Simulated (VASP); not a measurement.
# Al in VASP: further runs

The runs below take Al through single point, with PBE.

All numbers are computed with VASP 6.6.1; they aren't measurements. Logs are shortened: lines on timing, memory, paths and dates and some standing lists are left out, and cuts for length are marked.

## 1. The cell of the first run

The cell holds a slab with vacuum, 4 atoms: a = 2.857 Å, b = 2.857 Å, c = 22.999 Å, α = 90.00°, β = 90.00°, γ = 120.00°.

## 2. Single point, PBE

INCAR reads:

```
SYSTEM = Al
PREC = Accurate
ENCUT = 400
EDIFF = 1E-6
ISMEAR = -1
SIGMA = 0.08
LREAL = .False.
LASPH = .True.
NELM = 120
ALGO = Normal
ISIF = 2
LWAVE = .False.
LCHARG = .False.
GGA = PE
NBANDS = 14
GGA_COMPAT = .False.
NELMDL = -8
```

KPOINTS reads:

```
regular mesh
0
Gamma
  16 16 1
  0 0 0
```

POSCAR reads:

```
Al
1.0
    2.8574853682      0.0000000000      0.0000000000
   -1.4287426841      2.4746549198      0.0000000000
    0.0000000000      0.0000000000     22.9994000000
Al
4
Direct
    0.0000000000      0.0000000000      0.3467818715
    0.3333333333      0.6666666667      0.4493921349
    0.6666666667      0.3333333333      0.5506078635
    0.0000000000      0.0000000000      0.6532181295
```

Potentials or basis: VASP PAW PBE potentials, release 64 (Al).

Run with:

```bash
$ cat potpaw_PBE.64/Al/POTCAR > POTCAR
$ mpirun -np 1 vasp_std > vasp.out
```

OUTCAR:

```text
SYSTEM = Al
   PREC = Accurate
   ENCUT = 400
   EDIFF = 1E-6
   ISMEAR = -1
   LREAL = .False.
   LASPH = .True.
   NELM = 120
   ISIF = 2
   GGA = PE
   NELMDL = -8

 ion  position               nearest neighbor table
   1  0.000  0.000  0.347-   2 2.88   2 2.88   2 2.88
   2  0.333  0.667  0.449-   3 2.85   3 2.85   3 2.85   1 2.88   1 2.88   1 2.88
   3  0.667  0.333  0.551-   2 2.85   2 2.85   2 2.85   4 2.88   4 2.88   4 2.88
   4  0.000  0.000  0.653-   3 2.88   3 2.88   3 2.88

  LATTYP: Found a hexagonal cell.
 ALAT       =     2.8574853682
 C/A-ratio  =     8.0488251159

  Lattice vectors:

 A1 = (   2.8574853682,   0.0000000000,   0.0000000000)
 A2 = (  -1.4287426841,   2.4746549198,   0.0000000000)
 A3 = (   0.0000000000,   0.0000000000,  22.9994000000)

Analysis of symmetry for initial positions (statically):
=====================================================================
 Subroutine PRICEL returns:
 Original cell was already a primitive cell.

 Routine SETGRP: Setting up the symmetry group for a
 hexagonal supercell.

 Subroutine GETGRP returns: Found 12 space group operations
 (whereof 12 operations were pure point group operations)
 out of a pool of 24 trial point group operations.

The static configuration has the point symmetry D_3d.

Analysis of symmetry for dynamics (positions and initial velocities):
=====================================================================
 Subroutine PRICEL returns:
 Original cell was already a primitive cell.

 Routine SETGRP: Setting up the symmetry group for a
 hexagonal supercell.

 Subroutine GETGRP returns: Found 12 space group operations
 (whereof 12 operations were pure point group operations)
 out of a pool of 24 trial point group operations.

The dynamic configuration has the point symmetry D_3d.

 Subroutine INISYM returns: Found 12 space group operations
 (whereof 12 operations are pure point group operations),
 and found     1 'primitive' translations

----------------------------------------------------------------------------------------

                                     Primitive cell

  volume of cell :     162.6354

  direct lattice vectors                    reciprocal lattice vectors
     2.857485368  0.000000000  0.000000000     0.349958047  0.202048373  0.000000000
    -1.428742684  2.474654920  0.000000000     0.000000000  0.404096746  0.000000000
     0.000000000  0.000000000 22.999400000     0.000000000  0.000000000  0.043479395

  length of vectors
     2.857485368  2.857485368 22.999400000     0.404096746  0.404096746  0.043479395

  position of ions in fractional coordinates (direct lattice)
     0.000000000  0.000000000  0.346781871
     0.333333333  0.666666667  0.449392135
     0.666666667  0.333333333  0.550607863
     0.000000000  0.000000000  0.653218129

  ion indices of the primitive-cell ions
   primitive index   ion index
                 1           1
                 2           2
                 3           3
                 4           4

----------------------------------------------------------------------------------------

 KPOINTS: regular mesh

Automatic generation of k-mesh.
 Grid dimensions read from file:
 generate k-points for:   16   16    1

 Generating k-lattice:

  Cartesian coordinates                     Fractional coordinates (reciprocal lattice)
     0.021872378  0.012628023  0.000000000     0.062500000  0.000000000  0.000000000
     0.000000000  0.025256047  0.000000000     0.000000000  0.062500000  0.000000000
     0.000000000  0.000000000  0.043479395     0.000000000  0.000000000  1.000000000

  Length of vectors
     0.025256047  0.025256047  0.043479395

  Shift w.r.t. Gamma in fractional coordinates (k-lattice)
     0.000000000  0.000000000  0.000000000

 Subroutine IBZKPT returns following result:
 ===========================================

 Found     30 irreducible k-points:

 Following reciprocal coordinates:
            Coordinates               Weight
  0.000000  0.000000  0.000000      1.000000
  0.062500  0.000000  0.000000      6.000000
  0.125000  0.000000  0.000000      6.000000
  0.187500  0.000000  0.000000      6.000000
  0.250000  0.000000  0.000000      6.000000
  0.312500  0.000000  0.000000      6.000000
[... 16 lines left out ...]
  0.187500  0.187500  0.000000      6.000000
  0.250000  0.187500  0.000000     12.000000
 [... further k-points ...]
   k-points           NKPTS =     30   k-points in BZ     NKDIM =     30   number of bands    NBANDS=     14
   number of dos      NEDOS =    301   number of ions     NIONS =      4
   total plane-waves  NPLWV =  60000
   dimension x,y,z NGX =    20 NGY =   20 NGZ =  150
   dimension x,y,z NGXF=    40 NGYF=   40 NGZF=  300
   ions per type =               4
   NGX,Y,Z   is equivalent  to a cutoff of  11.64, 11.64, 10.84 a.u.
   NGXF,Y,Z  is equivalent  to a cutoff of  23.27, 23.27, 21.68 a.u.
 SYSTEM =  Al
   PREC   = accura    normal or accurate (medium, high low for compatibility)
   ISTART =      0    job   : 0-new  1-cont  2-samecut
   ICHARG =      2    charge: 1-file 2-atom 10-const
   ISPIN  =      1    spin polarized calculation?
   LNONCOLLINEAR =      F non collinear calculations
   LSORBIT =      F    spin-orbit coupling
   LASPH  =      T    aspherical Exc in radial PAW
   ENCUT  =  400.0 eV  29.40 Ry    5.42 a.u.   4.66  4.66 37.51*2*pi/ulx,y,z
   NELM   =    120;   NELMIN=  2; NELMDL= -8     # of ELM steps
   EDIFF  = 0.1E-05   stopping-criterion for ELM
   LREAL  =      F    real-space projection
   EDIFFG = 0.1E-04   stopping-criterion for IOM
   NSW    =      0    number of steps for IOM
   IBRION =     -1    ionic relax: 0-MD 1-quasi-New 2-CG
   NFREE  =      0    steps in history (QN), initial steepest desc. (CG)
   ISIF   =      2    stress and relaxation
   ISYM   =      2    0-nonsym 1-usesym 2-fastsym
   POTIM  = 0.5000    time-step for ionic-motion
   TEBEG  =    0.0;   TEEND  =   0.0 temperature during run
   PSTRESS=    0.0 pullay stress
   NELECT =      12.0000    total number of electrons
   NUPDOWN=      -1.0000    fix difference up-down
   EMIN   =  10.00;   EMAX   =-10.00  energy-range for DOS
   EFERMI =   0.00;   METHOD = LEGACY
   ISMEAR =    -1;   SIGMA  =   0.08  broadening in eV -4-tet -1-fermi 0-gaus
   EFERMI_NEDOS =   21; number of points for ismear=-14 and -15
   IALGO  =     38    algorithm
   IMIX   =      4    mixing-type and parameters
     AMIX     =   0.40;   BMIX     =  1.00
     AMIX_MAG =   1.60;   BMIX_MAG =  1.00
  volume/ion in A,a.u.               =      40.66       274.38
  Fermi-wavevector in a.u.,A,eV,Ry     =   0.686642  1.297565  6.414832  0.471477
  Thomas-Fermi vector in A             =   1.766929
   LORBIT       =      0    0 simple, 1 ext, 2 COOP (PROOUT), +10 PAW based schemes
   GGA     = PE    functional components
   LHFCALC =     F    Hartree Fock is set to
   AEXX    =    0.0000 exact exchange contribution
   IVDW    =     0    specifies the selected vdW correction
   LEPSILON=     F    determine dielectric tensor
   LRPA    =     F    only Hartree local field effects (RPA)
 non-spin polarized calculation
  energy-cutoff  :      400.00
  volume of cell :      162.64
 maximum number of plane-waves:      2993
 NGX is ok and might be reduce to    20

 number of electron      12.0000000 magnetization

 Free energy of the ion-electron system (eV)
  ---------------------------------------------------
  ext. energy  EPLUGINS =         0.00000000
  ---------------------------------------------------
  free energy    TOTEN  =       -14.25823249 eV

  energy without entropy =      -14.22021645  energy(sigma->0) =      -14.23922447

 E-fermi :   0.9127     XC(G=0):  -4.9858

 val. band max:        0.8124282916   @ k =   0.3750   0.2500   0.0000
 cond. band min:       0.9490543072   @ k =   0.1250   0.0625   0.0000
 fundamental gap:      0.1366260155
 Fermi energy:         0.9127283726

 k-point     1 :       0.0000    0.0000    0.0000
  band No.  band energies     occupation
      1      -9.8636      2.00000
      2      -8.8085      2.00000
      3      -7.2214      2.00000
      4      -5.0161      2.00000
      5      -2.5279      2.00000
      6       0.3368      1.99851
      7       2.9296      0.00000
      8       4.4994      0.00000
      9       4.7810      0.00000
     10       6.0717      0.00000
     11       6.3981      0.00000
     12       8.6406      0.00000
     13       8.8318      0.00000
     14      11.7760      0.00000

 k-point     2 :       0.0625    0.0000    0.0000
  band No.  band energies     occupation
      1      -9.7694      2.00000
      2      -8.7148      2.00000
      3      -7.1284      2.00000
      4      -4.9232      2.00000
      5      -2.4393      2.00000
      6       0.4251      1.99550
      7       3.0176      0.00000
      8       4.5912      0.00000
      9       4.8754      0.00000
     10       6.1621      0.00000
     11       6.4861      0.00000
     12       8.7122      0.00000
     13       8.9127      0.00000
     14      10.0838      0.00000

 k-point     3 :       0.1250    0.0000    0.0000
  band No.  band energies     occupation
      1      -9.4871      2.00000
      2      -8.4340      2.00000
      3      -6.8496      2.00000
      4      -4.6451      2.00000
      5      -2.1738      2.00000
      6       0.6884      1.88574
      7       3.2773      0.00000
      8       4.8631      0.00000
      9       5.1573      0.00000
     10       6.4232      0.00000
     11       6.7302      0.00000
     12       7.7941      0.00000
     13       8.5470      0.00000
     14       9.0431      0.00000

 k-point     4 :       0.1875    0.0000    0.0000
  band No.  band energies     occupation
      1      -9.0178      2.00000
      2      -7.9672      2.00000
      3      -6.3864      2.00000
      4      -4.1839      2.00000
      5      -1.7320      2.00000
      6       1.1197      0.13997
      7       3.6750      0.00000
      8       5.1883      0.00000
      9       5.5363      0.00000
     10       5.7256      0.00000
     11       6.3317      0.00000
     12       6.9246      0.00000
     13       7.2933      0.00000
     14       7.8000      0.00000

 k-point     5 :       0.2500    0.0000    0.0000
  band No.  band energies     occupation
      1      -8.3635      2.00000
      2      -7.3164      2.00000
      3      -5.7410      2.00000
      4      -3.5436      2.00000
      5      -1.1167      2.00000
      6       1.6717      0.00015
      7       3.1997      0.00000
      8       4.2239      0.00000
      9       4.4568      0.00000
     10       5.7228      0.00000
     11       6.0112      0.00000
[... 276 lines left out ...]
 k-point    22 :       0.4375    0.1250    0.0000
  band No.  band energies     occupation
      1      -3.7158      2.00000
      2      -3.6667      2.00000
      3      -2.7149      2.00000
      4      -2.6745      2.00000
      5      -1.3762      2.00000
      6      -0.7846      2.00000
      7       1.0237      0.39990
      8       1.1783      0.06983
      9       3.0653      0.00000
     10       3.5559      0.00000
     11       3.6598      0.00000
     12       4.5617      0.00000
     13       5.9888      0.00000
     14       6.0400      0.00000

 k-point    23 :       0.1875    0.1875    0.0000
  band No.  band energies     occupation
      1      -7.3413      2.00000
      2      -6.3000      2.00000
      3      -4.7344      2.00000
      4      -2.5521      2.00000
      5      -0.1630      2.00000
      6       2.2480      0.00000
      7       2.6690      0.00000
      8       3.2024      0.00000
      9       3.6744      0.00000
     10       3.9426      0.00000
     11       5.0468      0.00000
     12       5.1658      0.00000
     13       6.0126      0.00000
     14       6.8847      0.00000

 k-point    24 :       0.2500    0.1875    0.0000
  band No.  band energies     occupation
      1      -6.4186      2.00000
      2      -5.3830      2.00000
      3      -3.8288      2.00000
      4      -1.6803      2.00000
      5       0.5023      1.98824
      6       0.9801      0.60203
      7       1.8437      0.00002
      8       2.1533      0.00000
      9       3.0100      0.00000
     10       3.3780      0.00000
     11       4.0233      0.00000
     12       4.7902      0.00000
     13       5.6314      0.00000
     14       6.3940      0.00000

 [... further k-points ...]

------------------------ aborting loop because EDIFF is reached ----------------------------------------

  FORCE on cell =-STRESS in cart. coord.  units (eV):
  Direction    XX          YY          ZZ          XY          YZ          ZX
  --------------------------------------------------------------------------------------
  -------------------------------------------------------------------------------------
  Total       -1.3116486     -1.3116486     -0.0053860      0.0000000      0.0000000      0.0000000
  in kB      -12.9214992    -12.9214992     -0.0530597      0.0000000      0.0000000      0.0000000
  external PRESSURE =      -8.6320194 kB  Pullay stress =       0.0000000 kB

 VOLUME and BASIS-vectors are now :
 -----------------------------------------------------------------------------
  energy-cutoff  :      400.00
  volume of cell :      162.64
      direct lattice vectors                 reciprocal lattice vectors
     2.857485368  0.000000000  0.000000000     0.349958047  0.202048373  0.000000000
    -1.428742684  2.474654920  0.000000000     0.000000000  0.404096746  0.000000000
     0.000000000  0.000000000 22.999400000     0.000000000  0.000000000  0.043479395

 POSITION                                       TOTAL-FORCE (eV/Angst)
 -----------------------------------------------------------------------------------
      0.00000      0.00000      7.97577        -0.000000      0.000000      0.000685
     -0.00000      1.64977     10.33575        -0.000000      0.000000     -0.001798
      1.42874      0.82488     12.66365         0.000000     -0.000000      0.001798
      0.00000      0.00000     15.02363        -0.000000     -0.000000     -0.000685
 -----------------------------------------------------------------------------------
    total drift:                               -0.000000      0.000000      0.000000

  FREE ENERGIE OF THE ION-ELECTRON SYSTEM (eV)
  ---------------------------------------------------
  free  energy   TOTEN  =       -14.2582324933 eV

  energy  without entropy=      -14.2202164545  energy(sigma->0) =      -14.23922447
```

Wall time 95 s (1 thread of Intel Xeon 8481C, shared host); peak memory 0.23 GiB.

Results:

```yaml
Free_energy: -14.2582 eV
Band_gap_on_the_k_mesh: zero (bands 6 and 7 overlap by 2.45 eV)
```

Caveat: there is no dipole correction, which matters where the two faces differ.

[end of part 1 of 2]

The gap in the log of VASP goes by the Fermi energy; the results here count the filled bands.